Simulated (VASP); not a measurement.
MgTi6O16 (a cell with a defect), 23 atoms in the cell. The cell holds a defect, 23 atoms: a = 6.567 Å, b = 6.567 Å, c = 5.927 Å, α = 90.00°, β = 90.00°, γ = 90.00°. 

| Item | Value |
| --- | --- |
| Program | VASP 6.6.1 |
| Task | single point |
| Functional | PBE0 |
| Potentials or basis | VASP PAW PBE potentials, release 64 (Ti_sv, O, Mg) |
| Cutoff | 520 eV |
| k mesh | 1 × 1 × 1 |
| Occupations | fermi-dirac, width 0.01 eV |
| Spin | no spin polarisation |
| Dipole correction | no |
| Grid for exact exchange (PRECFOCK) | Fast |
| Charge | -4 |
| Further INCAR settings | ALGO = Normal; EDIFF = 1e-06; NBANDS = 102; NELECT = 174.0 |
| Share of exact exchange | 0.25 |

Potentials or basis: VASP PAW PBE potentials, release 64 (Ti_sv, O, Mg).

Command:

```bash
$ cat potpaw_PBE.64/Ti_sv/POTCAR potpaw_PBE.64/O/POTCAR potpaw_PBE.64/Mg/POTCAR > POTCAR
$ cp INCAR.step1 INCAR
$ mpirun -np 1 vasp_gam > vasp.out
$ cp INCAR.step2 INCAR
$ mpirun -np 1 vasp_gam > vasp.out
```

Hardware: 1 thread of Intel Xeon 8481C (shared host).

Q: Estimate the wall time of this run.

A: Wall time 4.5 min on 1 thread of Intel Xeon 8481C, on a shared host, peak memory 0.36 GiB. Counts: k points 1.
